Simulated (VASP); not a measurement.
Runs of VASP 6.6.1 on Ru. The structure is that of space group P6_3/mmc (No. 194), or close to it. The cells are those of the table. 

| level | potentials or basis | spin | cell | k mesh | cutoff (eV) | grid for exact exchange (PRECFOCK) | share of exact exchange | screening parameter | gap on the mesh (eV) | pressure (GPa) |
| --- | --- | --- | --- | --- | --- | --- | --- | --- | --- | --- |
| PBE-based screened hybrid with 25 % exact exchange | VASP PAW PBE potentials, release 64 (Ru_sv) | off | a = 2.651, b = 2.651, c = 4.194 Å, angles 90.0, 90.0, 120.0°, 2 atoms | 6 × 6 × 3 | 420 | Normal | 0.25 | 0.3 1/Å | none | 13.5 |
| PBEsol-based global hybrid with 25 % exact exchange | VASP PAW PBE potentials, release 64 (Ru_sv) | off | a = 2.706, b = 2.706, c = 4.282 Å, angles 90.0, 90.0, 120.0°, 2 atoms | 6 × 6 × 3 | 420 | Normal | 0.25 | - | none | -18.2 |
| r2SCAN0 | VASP PAW PBE potentials, release 64 (Ru_sv) | off | a = 2.706, b = 2.706, c = 4.282 Å, angles 90.0, 90.0, 120.0°, 2 atoms | 6 × 6 × 3 | 460 | Normal | 0.25 | - | none | (a) |
| BHLYP | VASP PAW PBE potentials, release 64 (Ru_sv) | off | a = 2.688, b = 2.688, c = 4.253 Å, angles 90.0, 90.0, 120.0°, 2 atoms | 6 × 6 × 3 | 420 | Normal | 0.5 | - | none | -2.6 |
| PBE0 | VASP PAW PBE potentials, release 64 (Ru_sv) | off | a = 2.669, b = 2.669, c = 4.224 Å, angles 90.0, 90.0, 120.0°, 2 atoms | 6 × 6 × 4 | 420 | Normal | 0.25 | - | none | (c) |
| LDA | VASP PAW LDA potentials, release 64 (Ru_sv) | non-collinear, zero start, SOC | a = 2.651, b = 2.651, c = 4.194 Å, angles 90.0, 90.0, 120.0°, 2 atoms | 11 × 11 × 6 | 560 | - | - | - | - | 10.6 |
| r2SCAN | VASP PAW PBE potentials, release 64 (Ru_pv) | off | a = 2.706, b = 2.706, c = 4.282 Å, angles 90.0, 90.0, 120.0°, 2 atoms | 11 × 11 × 6 | 550 | - | - | - | none | -0.5 |
| PBEsol-based global hybrid with 25 % exact exchange | VASP PAW PBE potentials, release 64 (Ru_pv) | off | a = 2.677, b = 2.677, c = 4.176 Å, angles 90.0, 90.0, 120.0°, 2 atoms | 6 × 6 × 3 | 520 | Normal | 0.25 | - | none | 0.6 |
| B3LYP5 | VASP PAW PBE potentials, release 64 (Ru_sv) | off | a = 2.706, b = 2.706, c = 4.282 Å, angles 90.0, 90.0, 120.0°, 2 atoms | 6 × 6 × 3 | 420 | Normal | 0.2 | - | none | 5.3 |
| r2SCANh | VASP PAW PBE potentials, release 64 (Ru_pv) | off | a = 2.688, b = 2.688, c = 4.253 Å, angles 90.0, 90.0, 120.0°, 2 atoms | 6 × 6 × 3 | 520 | Normal | 0.1 | - | none | (b) |
| r2SCANh | VASP PAW PBE potentials, release 64 (Ru_pv) | off | a = 2.706, b = 2.706, c = 4.282 Å, angles 90.0, 90.0, 120.0°, 2 atoms | 6 × 6 × 3 | 520 | Normal | 0.1 | - | none | -4.6 |

Alike in all rows: smearing fermi-dirac 0.05 eV.

**Question.** Fill in the values left out.

**Answer.** (a) -14.3; (b) 2.5; (c) 3.8.

Caveats: some runs use coarse meshes; the PAW data sets were made with another functional, which shifts forces and pressure a little (at least some runs); the cell stands under pressure (at least some runs); an empty level that is flat over the whole mesh can mark a ghost state of the potentials, or a narrow d or f band (at least some runs).

A k mesh can miss the band edges, and rows without SOC leave out spin-orbit coupling on Ru.

A gap of «none» marks levels without a gap at the run's occupations.

The runs don't all hold the same shells in valence.

Time and hardware: 11 timed runs behind this (inputs of 2 atoms) took 1.9 to 51 min of wall time each (median 20 min), on one MPI rank of various AMD EPYC and Intel Xeon processors. Of these: LDA single point with spin-orbit coupling, 1.9 min; r2SCAN single point, 2 min; BHLYP single point, 18 min; B3LYP5 single point, 21 min; r2SCANh single point (2 runs), 21 to 29 min each; PBE0 single point, 51 min. Launch command of the longest: `mpirun -np 1 vasp_std > vasp.out`. This isn't a like-for-like benchmark. The machines were shared with other jobs, which can slow a run.
